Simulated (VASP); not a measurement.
# KCl (Pm-3m) in VASP: single point with LDA

Aim: the single point of KCl with LDA.

Everything below comes from runs of VASP 6.6.1. Logs are shortened: lines on timing, memory, paths and dates and some standing lists are left out, and cuts for length are marked.

## Step 1: The cell of the first run

The structure is cubic, space group Pm-3m (No. 221). Conventional cell: a = 3.839 Å, b = 3.839 Å, c = 3.839 Å, α = 90.00°, β = 90.00°, γ = 90.00°. K (site symmetry m-3m) has 8 Cl at 3.32 Å and 6 K at 3.84 Å within 4.4 Å. Within 4.4 Å of Cl (site symmetry m-3m) lie 8 K at 3.32 Å and 6 Cl at 3.84 Å.

## Step 2: Single point, LDA

Input file INCAR:

```
PREC     = Accurate       # precision mode
ENCUT    = 500            # plane-wave cutoff, eV
EDIFF    = 1E-6           # SCF threshold, eV
ISMEAR   = 0              # smearing method
SIGMA    = 0.01           # smearing width, eV
LREAL    = False          # projectors in reciprocal space
LASPH    = True           # aspherical terms in the spheres
NELM     = 120            # most SCF steps
ALGO     = Normal         # electronic algorithm
ISIF     = 2              # what is computed and relaxed
LWAVE    = False          # write WAVECAR
LCHARG   = False          # write CHGCAR
GGA      = CA             # functional
NBANDS   = 15             # bands
GGA_COMPAT= False
```

Input file KPOINTS:

```
Automatic mesh
0
Gamma
  3 3 3
```

Input file POSCAR:

```
KCl
1.0
    3.8391960000      0.0000000000      0.0000000000
    0.0000000000      3.8391960000      0.0000000000
    0.0000000000      0.0000000000      3.8391960000
K Cl
1 1
Direct
    0.0000000000      0.0000000000      0.0000000000
    0.5000000000      0.5000000000      0.5000000000
```

Potentials or basis: VASP PAW LDA potentials, release 64 (K_sv, Cl).

The run is started by

```
cat potpaw_LDA.64/K_sv/POTCAR potpaw_LDA.64/Cl/POTCAR > POTCAR
mpirun -np 1 vasp_std > vasp.out
```

OUTCAR:

```text
PREC = Accurate
   ENCUT = 500
   EDIFF = 1E-6
   ISMEAR = 0
   LREAL = False
   LASPH = True
   NELM = 120
   ISIF = 2
   GGA = CA

 ion  position               nearest neighbor table
   1  0.000  0.000  0.000-
   2  0.500  0.500  0.500-

  LATTYP: Found a simple cubic cell.
 ALAT       =     3.8391960000

  Lattice vectors:

 A1 = (   3.8391960000,   0.0000000000,   0.0000000000)
 A2 = (   0.0000000000,   3.8391960000,   0.0000000000)
 A3 = (   0.0000000000,   0.0000000000,   3.8391960000)

Analysis of symmetry for initial positions (statically):
=====================================================================
 Subroutine PRICEL returns:
 Original cell was already a primitive cell.

 Routine SETGRP: Setting up the symmetry group for a
 simple cubic supercell.

 Subroutine GETGRP returns: Found 48 space group operations
 (whereof 48 operations were pure point group operations)
 out of a pool of 48 trial point group operations.

The static configuration has the point symmetry O_h .

Analysis of symmetry for dynamics (positions and initial velocities):
=====================================================================
 Subroutine PRICEL returns:
 Original cell was already a primitive cell.

 Routine SETGRP: Setting up the symmetry group for a
 simple cubic supercell.

 Subroutine GETGRP returns: Found 48 space group operations
 (whereof 48 operations were pure point group operations)
 out of a pool of 48 trial point group operations.

The dynamic configuration has the point symmetry O_h .

 Subroutine INISYM returns: Found 48 space group operations
 (whereof 48 operations are pure point group operations),
 and found     1 'primitive' translations

----------------------------------------------------------------------------------------

                                     Primitive cell

  volume of cell :      56.5875

  direct lattice vectors                    reciprocal lattice vectors
     3.839196000  0.000000000  0.000000000     0.260471203  0.000000000  0.000000000
     0.000000000  3.839196000  0.000000000     0.000000000  0.260471203  0.000000000
     0.000000000  0.000000000  3.839196000     0.000000000  0.000000000  0.260471203

  length of vectors
     3.839196000  3.839196000  3.839196000     0.260471203  0.260471203  0.260471203

  position of ions in fractional coordinates (direct lattice)
     0.000000000  0.000000000  0.000000000
     0.500000000  0.500000000  0.500000000

  ion indices of the primitive-cell ions
   primitive index   ion index
                 1           1
                 2           2

----------------------------------------------------------------------------------------

 KPOINTS: Automatic mesh

Automatic generation of k-mesh.
 Grid dimensions read from file:
 generate k-points for:    3    3    3

 Generating k-lattice:

  Cartesian coordinates                     Fractional coordinates (reciprocal lattice)
     0.086823734  0.000000000  0.000000000     0.333333333  0.000000000  0.000000000
     0.000000000  0.086823734  0.000000000     0.000000000  0.333333333  0.000000000
     0.000000000  0.000000000  0.086823734     0.000000000  0.000000000  0.333333333

  Length of vectors
     0.086823734  0.086823734  0.086823734

  Shift w.r.t. Gamma in fractional coordinates (k-lattice)
     0.000000000  0.000000000  0.000000000

 Subroutine IBZKPT returns following result:
 ===========================================

 Found      4 irreducible k-points:

 Following reciprocal coordinates:
            Coordinates               Weight
  0.000000  0.000000  0.000000      1.000000
  0.333333  0.000000  0.000000      6.000000
  0.333333  0.333333  0.000000     12.000000
  0.333333  0.333333  0.333333      8.000000
   k-points           NKPTS =      4   k-points in BZ     NKDIM =      4   number of bands    NBANDS=     15
   number of dos      NEDOS =    301   number of ions     NIONS =      2
   total plane-waves  NPLWV =  21952
   dimension x,y,z NGX =    28 NGY =   28 NGZ =   28
   dimension x,y,z NGXF=    56 NGYF=   56 NGZF=   56
   ions per type =               1   1
   NGX,Y,Z   is equivalent  to a cutoff of  12.12, 12.12, 12.12 a.u.
   NGXF,Y,Z  is equivalent  to a cutoff of  24.25, 24.25, 24.25 a.u.
 SYSTEM =  unknown system
   PREC   = accura    normal or accurate (medium, high low for compatibility)
   ISTART =      0    job   : 0-new  1-cont  2-samecut
   ICHARG =      2    charge: 1-file 2-atom 10-const
   ISPIN  =      1    spin polarized calculation?
   LNONCOLLINEAR =      F non collinear calculations
   LSORBIT =      F    spin-orbit coupling
   LASPH  =      T    aspherical Exc in radial PAW
   ENCUT  =  500.0 eV  36.75 Ry    6.06 a.u.   7.00  7.00  7.00*2*pi/ulx,y,z
   NELM   =    120;   NELMIN=  2; NELMDL= -5     # of ELM steps
   EDIFF  = 0.1E-05   stopping-criterion for ELM
   LREAL  =      F    real-space projection
   EDIFFG = 0.1E-04   stopping-criterion for IOM
   NSW    =      0    number of steps for IOM
   IBRION =     -1    ionic relax: 0-MD 1-quasi-New 2-CG
   NFREE  =      0    steps in history (QN), initial steepest desc. (CG)
   ISIF   =      2    stress and relaxation
   ISYM   =      2    0-nonsym 1-usesym 2-fastsym
   POTIM  = 0.5000    time-step for ionic-motion
   TEBEG  =    0.0;   TEEND  =   0.0 temperature during run
   PSTRESS=    0.0 pullay stress
   NELECT =      16.0000    total number of electrons
   NUPDOWN=      -1.0000    fix difference up-down
   EMIN   =  10.00;   EMAX   =-10.00  energy-range for DOS
   EFERMI =   0.00;   METHOD = LEGACY
   ISMEAR =     0;   SIGMA  =   0.01  broadening in eV -4-tet -1-fermi 0-gaus
   EFERMI_NEDOS =   21; number of points for ismear=-14 and -15
   IALGO  =     38    algorithm
   IMIX   =      4    mixing-type and parameters
     AMIX     =   0.40;   BMIX     =  1.00
     AMIX_MAG =   1.60;   BMIX_MAG =  1.00
  volume/ion in A,a.u.               =      28.29       190.94
  Fermi-wavevector in a.u.,A,eV,Ry     =   1.074504  2.030517 15.708715  1.154558
  Thomas-Fermi vector in A             =   2.210334
   LORBIT       =      0    0 simple, 1 ext, 2 COOP (PROOUT), +10 PAW based schemes
   GGA     = CA    functional components
   LHFCALC =     F    Hartree Fock is set to
   AEXX    =    0.0000 exact exchange contribution
   IVDW    =     0    specifies the selected vdW correction
   LEPSILON=     F    determine dielectric tensor
   LRPA    =     F    only Hartree local field effects (RPA)
 non-spin polarized calculation
 Gauss-broadening in eV      SIGMA  =   0.01
  energy-cutoff  :      500.00
  volume of cell :       56.59
 maximum number of plane-waves:      1436
 NGX is ok and might be reduce to    28
   NGX = 13   NGY = 13   NGZ = 13

 number of electron      16.0000004 magnetization

 Free energy of the ion-electron system (eV)
  ---------------------------------------------------
  ext. energy  EPLUGINS =         0.00000000
  ---------------------------------------------------
  free energy    TOTEN  =        -7.23528357 eV

  energy without entropy =       -7.23528357  energy(sigma->0) =       -7.23528357

 E-fermi :  -1.0222     XC(G=0):  -8.6193

 val. band max:       -1.1505371564   @ k =   0.3333   0.3333   0.0000
 cond. band min:       3.3020707951   @ k =   0.0000   0.0000   0.0000
 fundamental gap:      4.4526079516
 Fermi energy:        -1.0222462407

 k-point     1 :       0.0000    0.0000    0.0000
  band No.  band energies     occupation
      1     -28.7545      2.00000
      2     -13.5336      2.00000
      3     -12.3725      2.00000
      4     -12.3725      2.00000
      5     -12.3725      2.00000
      6      -1.2629      2.00000
      7      -1.2629      2.00000
      8      -1.2629      2.00000
      9       3.3021      0.00000
     10       5.1725      0.00000
     11       5.1725      0.00000
     12       9.4090      0.00000
     13       9.4090      0.00000
     14       9.4090      0.00000
     15      12.4371      0.00000

 k-point     2 :       0.3333    0.0000    0.0000
  band No.  band energies     occupation
      1     -28.7389      2.00000
      2     -13.6726      2.00000
      3     -12.3479      2.00000
      4     -12.3479      2.00000
      5     -12.2600      2.00000
      6      -2.5732      2.00000
      7      -1.2708      2.00000
      8      -1.2708      2.00000
      9       5.2313      0.00000
     10       6.0113      0.00000
     11       6.7124      0.00000
     12       9.1883      0.00000
     13       9.1883      0.00000
     14       9.7220      0.00000
     15       9.8345      0.00000

 k-point     3 :       0.3333    0.3333    0.0000
  band No.  band energies     occupation
      1     -28.7241      2.00000
      2     -13.4825      2.00000
      3     -12.5525      2.00000
      4     -12.3609      2.00000
      5     -12.3276      2.00000
      6      -2.3104      2.00000
      7      -2.0873      2.00000
      8      -1.1505      2.00000
      9       5.3621      0.00000
     10       6.0844      0.00000
     11       7.9955      0.00000
     12       8.1010      0.00000
     13       8.5467      0.00000
     14       8.6234      0.00000
     15      10.7636      0.00000

 k-point     4 :       0.3333    0.3333    0.3333
  band No.  band energies     occupation
      1     -28.7100      2.00000
      2     -13.2992      2.00000
      3     -12.5142      2.00000
      4     -12.5142      2.00000
      5     -12.4395      2.00000
      6      -2.1484      2.00000
      7      -2.1484      2.00000
      8      -2.1042      2.00000
      9       6.5978      0.00000
     10       7.1575      0.00000
     11       7.1575      0.00000
     12       7.5763      0.00000
     13       8.4626      0.00000
     14       8.4626      0.00000
     15      11.6639      0.00000

------------------------ aborting loop because EDIFF is reached ----------------------------------------

  FORCE on cell =-STRESS in cart. coord.  units (eV):
  Direction    XX          YY          ZZ          XY          YZ          ZX
  --------------------------------------------------------------------------------------
  -------------------------------------------------------------------------------------
  Total       -1.0552921     -1.0552921     -1.0552921      0.0000000     -0.0000000      0.0000000
  in kB      -29.8787507    -29.8787507    -29.8787507      0.0000000     -0.0000000      0.0000000
  external PRESSURE =     -29.8787507 kB  Pullay stress =       0.0000000 kB

 VOLUME and BASIS-vectors are now :
 -----------------------------------------------------------------------------
  energy-cutoff  :      500.00
  volume of cell :       56.59
      direct lattice vectors                 reciprocal lattice vectors
     3.839196000  0.000000000  0.000000000     0.260471203  0.000000000  0.000000000
     0.000000000  3.839196000  0.000000000     0.000000000  0.260471203  0.000000000
     0.000000000  0.000000000  3.839196000     0.000000000  0.000000000  0.260471203

 POSITION                                       TOTAL-FORCE (eV/Angst)
 -----------------------------------------------------------------------------------
      0.00000      0.00000      0.00000         0.000000      0.000000      0.000000
      1.91960      1.91960      1.91960         0.000000      0.000000      0.000000
 -----------------------------------------------------------------------------------
    total drift:                               -0.000000      0.000000      0.000000

  FREE ENERGIE OF THE ION-ELECTRON SYSTEM (eV)
  ---------------------------------------------------
  free  energy   TOTEN  =        -7.2352835675 eV

  energy  without entropy=       -7.2352835675  energy(sigma->0) =       -7.23528357
```

Wall time 7.4 s (1 thread of Intel Xeon 8259CL, shared host); peak memory 0.13 GiB.

Results:

| Item | Value |
| --- | --- |
| Free energy | -7.2353 eV |
| Pressure | -3.0 GPa |
| Band gap on the k mesh | 4.45 eV (least direct gap 4.57 eV) |

Caveat: the k points lie up to 0.55 Å⁻¹ apart; an odd mesh through Γ misses points on the zone boundary, where band edges can lie.
